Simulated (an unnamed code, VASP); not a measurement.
One calculation of BaS, two programs

Contents of POSCAR:

```
BaS
1.0
   -0.0041530000      2.9368450000      2.9231880000
    2.9324430000     -0.0070910000      2.9261260000
    2.9249390000      2.9322790000      0.0004130000
Ba S
1 1
Direct
    0.9229150000      0.0716710000      0.9461090000
    0.5378710000      0.4671920000      0.4638630000
```

The input INCAR.step1:

```
PREC = Accurate
ENCUT = 550
ISMEAR = 0
SIGMA = 0.0226
LREAL = False
LASPH = True
NELM = 120
NBANDS = 15
GGA = PE
ALGO = Normal
EDIFF = 1E-5
LWAVE = True
LCHARG = False
GGA_COMPAT = False
```

The input INCAR.step2:

```
PREC = Accurate
ENCUT = 550
EDIFF = 1E-6
ISMEAR = 0
SIGMA = 0.0226
LREAL = False
LASPH = True
NELM = 120
ALGO = Normal
ISIF = 2
LWAVE = False
LCHARG = False
METAGGA = R2SCAN
LMIXTAU = True
NBANDS = 15
ISTART = 1
GGA_COMPAT = False
```

The input KPOINTS:

```
regular mesh
0
Gamma
  5 5 5
```

Input for the unnamed code:

```yaml
crystal:
  lattice:
    - [-0.004153, 2.936845, 2.923188]
    - [2.932443, -0.007091, 2.926126]
    - [2.924939, 2.932279, 0.000413]
  atoms:
    - { symbol: Ba, position: [0.922915, 0.071671, 0.946109] }
    - { symbol: S, position: [0.537871, 0.467192, 0.463863] }
kpoints:
  mp_grid: { grid: [5, 5, 5], shift: [0.0, 0.0, 0.0] }
magnetization:
  spin_polarized: false
scf:
  occupations: { method: gaussian, width: 0.0226 }
  lower_state_search: "off"
  max_iter: 200
hamiltonian:
  pseudopotentials: { kind: paw }
  xc: r2scan
basis:
  ecutwfc: 500
  fft_grid_basis: typed
output:
  forces: true
  stress: true
  eigenvalues: true
  bader: true
  populations: true
  elf: true
  write_potential: true
  volumetric_format: npy
  dos:
    e_range: [-12, 8]
    de: 0.05
    projected: { site_lists: { Ba: [Ba], S: [S] } }
checkpoint:
  read: saved_state
```

Alike in both runs: task single point; functional r2SCAN; k mesh 5 × 5 × 5; occupations gaussian, width 0.0226 eV; no spin polarisation.

|  | VASP | unnamed code |
| --- | --- | --- |
| version | VASP 6.6.1 | unnamed code |
| potentials or method | VASP PAW PBE potentials, release 64 (Ba_sv, S) | PAW plane waves |
| plane-wave cutoff (eV) | 550 | 500 |
| valence electrons in the cell | 16 | 16 |

The unnamed code gave:

* gap on the k mesh at the Fermi level (eV): 2.25
* rms of the force components (eV/Å): 1.853

Q: Which values does VASP return?

A: gap on the k mesh at the Fermi level (eV): 2.26; rms of the force components (eV/Å): 2.008.

VASP's potentials were made for PBE, not for r2SCAN. Atom by atom the forces differ by 0.155 eV/Å (rms over components). The functional is the same, so the differences come from potentials, cutoffs and numerics.

Spin-orbit coupling is off throughout.
